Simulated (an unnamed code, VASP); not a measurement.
As: VASP beside the unnamed code

The input INCAR:

```
SYSTEM = As
ALGO     = Normal         ! electronic algorithm
EDIFF    = 1E-6           ! SCF threshold, eV
ENCUT    = 520            ! plane-wave cutoff, eV
ISIF     = 2              ! what is computed and relaxed
ISMEAR   = -1             ! smearing method
LASPH    = .True.         ! aspherical terms in the spheres
LCHARG   = .False.        ! write CHGCAR
LREAL    = .False.        ! projectors in reciprocal space
LWAVE    = .False.        ! write WAVECAR
NBANDS   = 8              ! bands
NELM     = 60             ! most SCF steps
PREC     = Accurate       ! precision mode
SIGMA    = 0.1            ! smearing width, eV
```

The input KPOINTS:

```
k-points
0
Gamma
  15 15 15
  0 0 0
```

Contents of POSCAR:

```
As
1.0
   -1.5772612032      1.5772612032      1.5772612032
    1.5772612032     -1.5772612032      1.5772612032
    1.5772612032      1.5772612032     -1.5772612032
As
1
Direct
    0.0000000000      0.0000000000      0.0000000000
```

Input for the unnamed code:

```yaml
crystal:
  lattice:
    - [-1.5772612032, 1.5772612032, 1.5772612032]
    - [1.5772612032, -1.5772612032, 1.5772612032]
    - [1.5772612032, 1.5772612032, -1.5772612032]
  atoms:
    - { symbol: As, position: [0.0, 0.0, 0.0] }
hamiltonian:
  xc: lda
  pseudopotentials:
    kind: paw
    paw:
      As: "pseudopotentials/As.paw"
basis:
  ecutwfc: 420
  fft_grid_basis: typed
kpoints:
  mp_grid: { grid: [15, 15, 15], shift: [0, 0, 0] }
magnetization:
  spin_polarized: false
scf:
  occupations: { method: fermi_dirac, width: 0.1 }
  lower_state_search: "off"
output:
  stress: true
```

Alike in both runs: task single point; functional LDA; k mesh 15 × 15 × 15; occupations fermi-dirac, width 0.1 eV; no spin polarisation.

```csv
,VASP,unnamed code
version,VASP 6.6.1,unnamed code
potentials or method,"VASP PAW LDA potentials, release 64 (As), cutoff 520 eV","plane waves (420 eV) with PAW, scalar-relativistic"
valence electrons in the cell,5,15
```

The unnamed code gave:

| Property | Result |
| --- | --- |
| pressure (GPa) | 16.5 |

Which values does VASP return?

Pressure (GPa): 17.2.

LDA's correlation is that of Perdew and Zunger in VASP and of Perdew and Wang (1992) in the unnamed code. VASP's potentials hold 5 valence electrons a cell and the unnamed code's 15, so a difference there can come from the potentials and not from the codes.

Run times:

- unnamed code: 0.79 s of wall time on 2 threads of an Arm Neoverse V1.

Each run was timed once on a shared host, so it is rough. A time includes anything else that the run computed. The unnamed code was a development build.
